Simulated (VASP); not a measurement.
# SiO2 (I-42d) in VASP: a series of runs

Runs on SiO2. Level: r2SCAN. Tasks: single point.

All numbers are computed with VASP 6.6.1; they aren't measurements. Logs are shortened: lines on timing, memory, paths and dates and some standing lists are left out, and cuts for length are marked.

## Step 1: The cell of the first run

Symmetry: I-42d, No. 122, tetragonal system. The conventional cell has a = 4.688 Å, b = 4.688 Å, c = 7.275 Å, α = 90.00°, β = 90.00°, γ = 90.00°. Si (site symmetry -4) has 4 O at 1.61 Å within 2.1 Å. Within 2.1 Å of O (site symmetry 2) lie 2 Si at 1.61 Å.

## Step 2: Single point, r2SCAN

File POSCAR:

```
SiO2
1.0
   -2.3440162006      2.3440162006      3.6374661755
    2.3440162006     -2.3440162006      3.6374661755
    2.3440162006      2.3440162006     -3.6374661755
Si O
2 4
Direct
    0.0000000000      0.0000000000      0.0000000000
    0.7500000000      0.2500000000      0.5000000000
    0.3750000000      0.2592371592      0.3842371592
    1.0092371592      0.6250000000      0.8842371592
    0.7407628408      0.1250000000      0.1157628408
    0.8750000000     -0.0092371592      0.6157628408
```

File INCAR.step1:

```
  PREC = Accurate
  ENCUT = 520
  ISMEAR = 0
  SIGMA = 0.02
  LREAL = False
  LASPH = True
  NELM = 80
  NBANDS = 25
  GGA = PE
  ALGO = Normal
  EDIFF = 1E-4
  LWAVE = True
  LCHARG = False
```

File INCAR.step2:

```
  PREC = Accurate
  ENCUT = 520
  EDIFF = 1E-7
  ISMEAR = 0
  SIGMA = 0.02
  LREAL = False
  LASPH = True
  NELM = 80
  ALGO = Normal
  ISIF = 2
  LWAVE = False
  LCHARG = False
  METAGGA = R2SCAN
  LMIXTAU = True
  NBANDS = 25
  ISTART = 1
```

File KPOINTS:

```
regular mesh
0
Gamma
  6 6 6
```

Potentials or basis: VASP PAW PBE potentials, release 64 (Si, O).

Started as:

```bash
> cat potpaw_PBE.64/Si/POTCAR potpaw_PBE.64/O/POTCAR > POTCAR
> cp INCAR.step1 INCAR
> mpirun -np 1 vasp_std > vasp.out
> cp INCAR.step2 INCAR
> mpirun -np 1 vasp_std > vasp.out
```

OUTCAR:

```text
PREC = Accurate
   ENCUT = 520
   EDIFF = 1E-7
   ISMEAR = 0
   LREAL = False
   LASPH = True
   NELM = 80
   ISIF = 2
   METAGGA = R2SCAN
   ISTART = 1

 ion  position               nearest neighbor table
   1  0.000  0.000  0.000-   5 1.61   6 1.61   3 1.61   4 1.61   2 2.97   2 2.97   2 2.97   2 2.97

   2  0.750  0.250  0.500-   5 1.61   6 1.61   3 1.61   4 1.61   1 2.97   1 2.97   1 2.97   1 2.97

   3  0.375  0.259  0.384-   1 1.61   2 1.61
   4  0.009  0.625  0.884-   1 1.61   2 1.61
   5  0.741  0.125  0.116-   1 1.61   2 1.61
   6  0.875  0.991  0.616-   1 1.61   2 1.61

  LATTYP: Found a body centered tetragonal cell.
 ALAT       =     4.6880324012
 C/A-ratio  =     1.5518093154

  Lattice vectors:

 A1 = (  -2.3440162006,   2.3440162006,   3.6374661755)
 A2 = (   2.3440162006,  -2.3440162006,   3.6374661755)
 A3 = (   2.3440162006,   2.3440162006,  -3.6374661755)

Analysis of symmetry for initial positions (statically):
=====================================================================
 Subroutine PRICEL returns:
 Original cell was already a primitive cell.

 Routine SETGRP: Setting up the symmetry group for a
 body centered tetragonal supercell.

 Subroutine GETGRP returns: Found  8 space group operations
 (whereof  4 operations were pure point group operations)
 out of a pool of 16 trial point group operations.

The static configuration has the point symmetry S_4 .
 The point group associated with its full space group is D_2d.

Analysis of symmetry for dynamics (positions and initial velocities):
=====================================================================
 Subroutine PRICEL returns:
 Original cell was already a primitive cell.

 Routine SETGRP: Setting up the symmetry group for a
 body centered tetragonal supercell.

 Subroutine GETGRP returns: Found  8 space group operations
 (whereof  4 operations were pure point group operations)
 out of a pool of 16 trial point group operations.

The dynamic configuration has the point symmetry S_4 .
 The point group associated with its full space group is D_2d.

 Subroutine INISYM returns: Found  8 space group operations
 (whereof  4 operations are pure point group operations),
 and found     1 'primitive' translations

----------------------------------------------------------------------------------------

                                     Primitive cell

  volume of cell :      79.9430

  direct lattice vectors                    reciprocal lattice vectors
    -2.344016201  2.344016201  3.637466176     0.000000000  0.213309106  0.137458323
     2.344016201 -2.344016201  3.637466176     0.213309106  0.000000000  0.137458323
     2.344016201  2.344016201 -3.637466176     0.213309106  0.213309106  0.000000000

  length of vectors
     4.921380302  4.921380302  4.921380302     0.253762813  0.253762813  0.301664631

  position of ions in fractional coordinates (direct lattice)
     0.000000000  0.000000000  0.000000000
     0.750000000  0.250000000  0.500000000
     0.375000000  0.259237159  0.384237159
     0.009237159  0.625000000  0.884237159
     0.740762841  0.125000000  0.115762841
     0.875000000  0.990762841  0.615762841

  ion indices of the primitive-cell ions
   primitive index   ion index
                 1           1
                 2           2
                 3           3
                 4           4
                 5           5
                 6           6

----------------------------------------------------------------------------------------

 KPOINTS: regular mesh

Automatic generation of k-mesh.
 Grid dimensions read from file:
 generate k-points for:    6    6    6

 Generating k-lattice:

  Cartesian coordinates                     Fractional coordinates (reciprocal lattice)
     0.000000000  0.035551518  0.022909720     0.166666667  0.000000000 -0.000000000
     0.035551518  0.000000000  0.022909720     0.000000000  0.166666667 -0.000000000
     0.035551518  0.035551518  0.000000000     0.000000000  0.000000000  0.166666667

  Length of vectors
     0.042293802  0.042293802  0.050277438

  Shift w.r.t. Gamma in fractional coordinates (k-lattice)
     0.000000000  0.000000000  0.000000000

 Subroutine IBZKPT returns following result:
 ===========================================

 Found     30 irreducible k-points:

 Following reciprocal coordinates:
            Coordinates               Weight
  0.000000  0.000000  0.000000      1.000000
  0.166667  0.000000  0.000000      8.000000
  0.333333 -0.000000  0.000000      8.000000
  0.500000  0.000000  0.000000      4.000000
  0.166667  0.166667  0.000000      8.000000
  0.333333  0.166667  0.000000     16.000000
[... 16 lines left out ...]
 -0.333333 -0.333333  0.166667      8.000000
 -0.166667 -0.333333  0.166667      8.000000
 [... further k-points ...]
   k-points           NKPTS =     30   k-points in BZ     NKDIM =     30   number of bands    NBANDS=     25
   number of dos      NEDOS =    301   number of ions     NIONS =      6
   total plane-waves  NPLWV =  64000
   dimension x,y,z NGX =    40 NGY =   40 NGZ =   40
   dimension x,y,z NGXF=    80 NGYF=   80 NGZF=   80
   ions per type =               2   4
   NGX,Y,Z   is equivalent  to a cutoff of  13.51, 13.51, 13.51 a.u.
   NGXF,Y,Z  is equivalent  to a cutoff of  27.02, 27.02, 27.02 a.u.
 SYSTEM =  unknown system
   PREC   = accura    normal or accurate (medium, high low for compatibility)
   ISTART =      1    job   : 0-new  1-cont  2-samecut
   ICHARG =      0    charge: 1-file 2-atom 10-const
   ISPIN  =      1    spin polarized calculation?
   LNONCOLLINEAR =      F non collinear calculations
   LSORBIT =      F    spin-orbit coupling
   LASPH  =      T    aspherical Exc in radial PAW
   ENCUT  =  520.0 eV  38.22 Ry    6.18 a.u.   9.15  9.15  9.15*2*pi/ulx,y,z
   NELM   =     80;   NELMIN=  2; NELMDL=  0     # of ELM steps
   EDIFF  = 0.1E-06   stopping-criterion for ELM
   LREAL  =      F    real-space projection
   EDIFFG = 0.1E-05   stopping-criterion for IOM
   NSW    =      0    number of steps for IOM
   IBRION =     -1    ionic relax: 0-MD 1-quasi-New 2-CG
   NFREE  =      0    steps in history (QN), initial steepest desc. (CG)
   ISIF   =      2    stress and relaxation
   ISYM   =      2    0-nonsym 1-usesym 2-fastsym
   POTIM  = 0.5000    time-step for ionic-motion
   TEBEG  =    0.0;   TEEND  =   0.0 temperature during run
   PSTRESS=    0.0 pullay stress
   NELECT =      32.0000    total number of electrons
   NUPDOWN=      -1.0000    fix difference up-down
   EMIN   =  10.00;   EMAX   =-10.00  energy-range for DOS
   EFERMI =   0.00;   METHOD = LEGACY
   ISMEAR =     0;   SIGMA  =   0.02  broadening in eV -4-tet -1-fermi 0-gaus
   EFERMI_NEDOS =   21; number of points for ismear=-14 and -15
   IALGO  =     38    algorithm
   IMIX   =      4    mixing-type and parameters
     AMIX     =   0.40;   BMIX     =  1.00
     AMIX_MAG =   1.60;   BMIX_MAG =  1.00
  volume/ion in A,a.u.               =      13.32        89.91
  Fermi-wavevector in a.u.,A,eV,Ry     =   1.206511  2.279976 19.805590  1.455670
  Thomas-Fermi vector in A             =   2.342176
   LORBIT       =      0    0 simple, 1 ext, 2 COOP (PROOUT), +10 PAW based schemes
   METAGGA = R2SCAN    functional components
   LHFCALC =     F    Hartree Fock is set to
   AEXX    =    0.0000 exact exchange contribution
   IVDW    =     0    specifies the selected vdW correction
   LEPSILON=     F    determine dielectric tensor
   LRPA    =     F    only Hartree local field effects (RPA)
 non-spin polarized calculation
 Gauss-broadening in eV      SIGMA  =   0.02
  energy-cutoff  :      520.00
  volume of cell :       79.94
 maximum number of plane-waves:      2189
 NGX is ok and might be reduce to    40

 number of electron      31.9999994 magnetization

 Free energy of the ion-electron system (eV)
  ---------------------------------------------------
  ext. energy  EPLUGINS =         0.00000000
  ---------------------------------------------------
  free energy    TOTEN  =       -59.48130833 eV

  energy without entropy =      -59.48130833  energy(sigma->0) =      -59.48130833

 E-fermi :  -0.1299     XC(G=0):  -9.3003

 val. band max:       -0.2985800056   @ k =   0.0000   0.0000   0.0000
 cond. band min:       6.6990086887   @ k =   0.0000   0.0000   0.0000
 fundamental gap:      6.9975886943
 Fermi energy:        -0.1299410104

 k-point     1 :       0.0000    0.0000    0.0000
  band No.  band energies     occupation
      1     -20.4360      2.00000
      2     -18.2726      2.00000
      3     -18.2726      2.00000
      4     -18.1974      2.00000
      5      -8.9577      2.00000
      6      -5.6082      2.00000
[... 17 lines left out ...]
     24      14.5979      0.00000
     25      14.8253      0.00000

 k-point     2 :       0.1667    0.0000    0.0000
  band No.  band energies     occupation
      1     -20.3434      2.00000
      2     -18.3938      2.00000
      3     -18.2809      2.00000
      4     -18.2231      2.00000
      5      -8.7746      2.00000
      6      -5.6744      2.00000
[... 17 lines left out ...]
     24      14.4348      0.00000
     25      14.8929      0.00000

 k-point     3 :       0.3333   -0.0000    0.0000
  band No.  band energies     occupation
      1     -20.1093      2.00000
      2     -18.7165      2.00000
      3     -18.2924      2.00000
      4     -18.2470      2.00000
      5      -8.3551      2.00000
      6      -5.8872      2.00000
[... 17 lines left out ...]
     24      14.1131      0.00000
     25      15.3074      0.00000

 k-point     4 :       0.5000    0.0000    0.0000
  band No.  band energies     occupation
      1     -19.9416      2.00000
      2     -18.9290      2.00000
      3     -18.2942      2.00000
      4     -18.2608      2.00000
      5      -8.1011      2.00000
      6      -6.0303      2.00000
[... 17 lines left out ...]
     24      14.2237      0.00000
     25      15.0184      0.00000

 k-point     5 :       0.1667    0.1667    0.0000
  band No.  band energies     occupation
      1     -20.2000      2.00000
      2     -18.5804      2.00000
      3     -18.2960      2.00000
      4     -18.2493      2.00000
      5      -8.4919      2.00000
      6      -5.8573      2.00000
[... 17 lines left out ...]
     24      14.4768      0.00000
     25      15.0584      0.00000

 k-point     6 :       0.3333    0.1667    0.0000
  band No.  band energies     occupation
      1     -19.9503      2.00000
      2     -18.8997      2.00000
      3     -18.3084      2.00000
      4     -18.2677      2.00000
      5      -8.0701      2.00000
      6      -6.1654      2.00000
[... 17 lines left out ...]
     24      14.5159      0.00000
     25      15.0538      0.00000
[... 393 lines left out ...]
 k-point    21 :      -0.3333    0.5000    0.1667
  band No.  band energies     occupation
      1     -19.6975      2.00000
      2     -19.1788      2.00000
      3     -18.3227      2.00000
      4     -18.2924      2.00000
      5      -7.5831      2.00000
      6      -6.5857      2.00000
[... 17 lines left out ...]
     24      14.2040      0.00000
     25      14.9048      0.00000

 k-point    22 :      -0.1667    0.5000    0.1667
  band No.  band energies     occupation
      1     -19.8821      2.00000
      2     -18.9829      2.00000
      3     -18.3075      2.00000
      4     -18.2793      2.00000
      5      -7.9214      2.00000
      6      -6.1546      2.00000
[... 17 lines left out ...]
     24      14.4176      0.00000
     25      15.1135      0.00000

 k-point    23 :      -0.3333   -0.3333    0.1667
  band No.  band energies     occupation
      1     -19.8923      2.00000
      2     -18.9590      2.00000
      3     -18.3131      2.00000
      4     -18.2919      2.00000
      5      -7.8653      2.00000
      6      -6.2109      2.00000
[... 17 lines left out ...]
     24      14.7091      0.00000
     25      15.0756      0.00000

 k-point    24 :      -0.1667   -0.3333    0.1667
  band No.  band energies     occupation
      1     -20.1181      2.00000
      2     -18.6795      2.00000
      3     -18.2938      2.00000
      4     -18.2825      2.00000
      5      -8.2882      2.00000
      6      -5.8137      2.00000
[... 17 lines left out ...]
     24      14.8508      0.00000
     25      15.1542      0.00000

 [... further k-points ...]

------------------------ aborting loop because EDIFF is reached ----------------------------------------

  FORCE on cell =-STRESS in cart. coord.  units (eV):
  Direction    XX          YY          ZZ          XY          YZ          ZX
  --------------------------------------------------------------------------------------
  -------------------------------------------------------------------------------------
  Total        1.6481685      1.6481685      1.6697992      0.0000000      0.0000000      0.0000000
  in kB       33.0317826     33.0317826     33.4652947      0.0000000      0.0000000      0.0000000
  external PRESSURE =      33.1762867 kB  Pullay stress =       0.0000000 kB

 VOLUME and BASIS-vectors are now :
 -----------------------------------------------------------------------------
  energy-cutoff  :      520.00
  volume of cell :       79.94
      direct lattice vectors                 reciprocal lattice vectors
    -2.344016201  2.344016201  3.637466176     0.000000000  0.213309106  0.137458323
     2.344016201 -2.344016201  3.637466176     0.213309106  0.000000000  0.137458323
     2.344016201  2.344016201 -3.637466176     0.213309106  0.213309106  0.000000000

 POSITION                                       TOTAL-FORCE (eV/Angst)
 -----------------------------------------------------------------------------------
      0.00000      0.00000      0.00000        -0.000000     -0.000000      0.000000
      0.00000      2.34402      1.81873        -0.000000     -0.000000     -0.000000
      0.62931      1.17201      0.90937         0.009287     -0.000000      0.000000
      3.51602      0.62931     -0.90937         0.000000      0.009287      0.000000
     -1.17201      1.71471      2.72810         0.000000     -0.009287     -0.000000
      1.71471      1.17201      4.54683        -0.009287     -0.000000     -0.000000
 -----------------------------------------------------------------------------------
    total drift:                                0.000008      0.000008     -0.000005

  FREE ENERGIE OF THE ION-ELECTRON SYSTEM (eV)
  ---------------------------------------------------
  free  energy   TOTEN  =       -59.4813083299 eV

  energy  without entropy=      -59.4813083299  energy(sigma->0) =      -59.48130833
```

It took 2.9 min on 1 thread of Intel Xeon Platinum 8488C (Sapphire Rapids), shared host; peak memory 0.26 GiB.

What came out:

```
Free energy            : -59.4813 eV
Pressure               : 3.3 GPa
Largest force          : 0.009 eV/Å
Band gap on the k mesh : 7.00 eV
```

Forces on the atoms (eV/Å):
```
Si   0.000  0.000  0.000
Si   0.000  0.000  0.000
O    0.009  0.000  0.000
O    0.000  0.009  0.000
O    0.000 -0.009  0.000
O   -0.009  0.000  0.000
```

Caveat: the cell stands under pressure; the PAW data sets were made with another functional, which shifts forces and pressure a little. A k mesh can miss the band edges.

## Step 3: Single point, r2SCAN

This run uses another cell than the first one, of 14.93 Å³/atom.

File POSCAR:

```
SiO2
1.0
   -2.4743910861      2.4743910861      3.6589265249
    2.4743910861     -2.4743910861      3.6589265249
    2.4743910861      2.4743910861     -3.6589265249
Si O
2 4
Direct
    0.0000000000      0.0000000000      0.0000000000
    0.7500000000      0.2500000000      0.5000000000
    0.3750000000      0.2224564809      0.3474564809
    0.9724564809      0.6250000000      0.8474564809
    0.7775435191      0.1250000000      0.1525435191
    0.8750000000      0.0275435191      0.6525435191
```

File INCAR.step1:

```
SYSTEM = SiO2
PREC = Accurate
ENCUT = 520
ISMEAR = 0
SIGMA = 0.02
LREAL = .FALSE.
LASPH = .TRUE.
NELM = 80
NBANDS = 25
GGA = PE
ALGO = Normal
EDIFF = 1E-4
LWAVE = .TRUE.
LCHARG = .FALSE.
```

File INCAR.step2:

```
SYSTEM = SiO2
PREC = Accurate
ENCUT = 520
EDIFF = 1E-7
ISMEAR = 0
SIGMA = 0.02
LREAL = .FALSE.
LASPH = .TRUE.
NELM = 80
ALGO = Normal
ISIF = 2
LWAVE = .FALSE.
LCHARG = .TRUE.
METAGGA = R2SCAN
LMIXTAU = .TRUE.
LELF = .TRUE.
LVHAR = .TRUE.
NBANDS = 25
ISTART = 1
```

File KPOINTS:

```
Automatic mesh
0
G
  6 6 6
  0 0 0
```

Potentials or basis: VASP PAW PBE potentials, release 64 (Si, O).

Started as:

```bash
> cat potpaw_PBE.64/Si/POTCAR potpaw_PBE.64/O/POTCAR > POTCAR
> cp INCAR.step1 INCAR
> mpirun -np 1 vasp_std > vasp.out
> cp INCAR.step2 INCAR
> mpirun -np 1 vasp_std > vasp.out
```

It took 2.9 min on 1 thread of Intel Xeon Platinum 8488C (Sapphire Rapids), shared host; peak memory 0.26 GiB.

Results (log left out):

* Free energy: -59.5886 eV
* Pressure: 0.2 GPa
* Largest force: 0.005 eV/Å
* Band gap on the k mesh: 6.55 eV

Forces on the atoms (eV/Å):
```
Si   0.000  0.000  0.000
Si   0.000  0.000  0.000
O    0.005  0.000  0.000
O    0.000  0.005  0.000
O    0.000 -0.005  0.000
O   -0.005  0.000  0.000
```

Levels at points of the mesh, in eV from the valence-band top:
| k point | band 14 | band 15 | band 16 | band 17 | band 18 | band 19 |
| --- | --- | --- | --- | --- | --- | --- |
| (0.00, 0.00, 0.00) | -0.70 | 0.00 | 0.00 | 6.55 | 9.70 | 11.69 |
| (0.50, 0.00, 0.00) | -0.80 | -0.50 | -0.14 | 9.06 | 9.58 | 10.50 |
| (0.50, 0.50, 0.00) | -1.00 | -0.34 | -0.34 | 9.86 | 9.86 | 11.22 |
| (0.50, 0.50, 0.50) | -1.50 | -0.32 | -0.32 | 9.62 | 9.62 | 11.12 |

Caveat: the PAW data sets were made with another functional, which shifts forces and pressure a little.

## Step 4: Single point, r2SCAN

This run uses another cell than the first one, of 14.93 Å³/atom.

POSCAR is that of step 3.

File INCAR.step1:

```
PREC = Accurate ; ENCUT = 520
ISMEAR = 0 ; SIGMA = 0.02
LREAL = False ; LASPH = True
NELM = 80 ; NBANDS = 25
GGA = PE ; ALGO = Normal
EDIFF = 1E-4 ; LWAVE = True
LCHARG = False
```

File INCAR.step2:

```
PREC = Accurate ; ENCUT = 520
EDIFF = 1E-6 ; ISMEAR = 0
SIGMA = 0.02 ; LREAL = False
LASPH = True ; NELM = 80
ALGO = Normal ; ISIF = 2
LWAVE = False ; LCHARG = False
METAGGA = R2SCAN ; LMIXTAU = True
NBANDS = 25 ; ISTART = 1
```

File KPOINTS:

```
regular mesh
0
Gamma
  6 6 6
```

Started as:

```bash
> cat potpaw_PBE.64/Si/POTCAR potpaw_PBE.64/O/POTCAR > POTCAR
> cp INCAR.step1 INCAR
> mpirun -np 1 vasp_std > vasp.out
> cp INCAR.step2 INCAR
> mpirun -np 1 vasp_std > vasp.out
```

It took 2.4 min on 1 thread of Intel Xeon Platinum 8488C (Sapphire Rapids), shared host; peak memory 0.27 GiB.

It converged, with:

| Quantity | Value |
| --- | --- |
| Free energy | -59.5886 eV |
| Pressure | 0.2 GPa |
| Largest force | 0.005 eV/Å |
| Band gap on the k mesh | 6.55 eV |

Forces on the atoms (eV/Å):
```
Si   0.000  0.000  0.000
Si   0.000  0.000  0.000
O    0.005  0.000  0.000
O    0.000  0.005  0.000
O    0.000 -0.005  0.000
O   -0.005  0.000  0.000
```

Levels at points of the mesh, in eV from the valence-band top:
```
           k point  band 12  band 13  band 14  band 15  band 16  band 17  band 18  band 19  band 20  band 21
(0.00, 0.00, 0.00)    -1.63    -1.58    -0.70     0.00     0.00     6.55     9.70    11.69    11.71    11.71
(0.50, 0.00, 0.00)    -1.65    -1.51    -0.80    -0.50    -0.14     9.06     9.58    10.50    11.18    11.83
(0.50, 0.50, 0.00)    -2.10    -1.00    -1.00    -0.34    -0.34     9.86     9.86    11.22    11.22    12.08
(0.50, 0.50, 0.50)    -2.10    -1.50    -1.50    -0.32    -0.32     9.62     9.62    11.12    11.12    12.67
```

Caveat: the PAW data sets were made with another functional, which shifts forces and pressure a little.
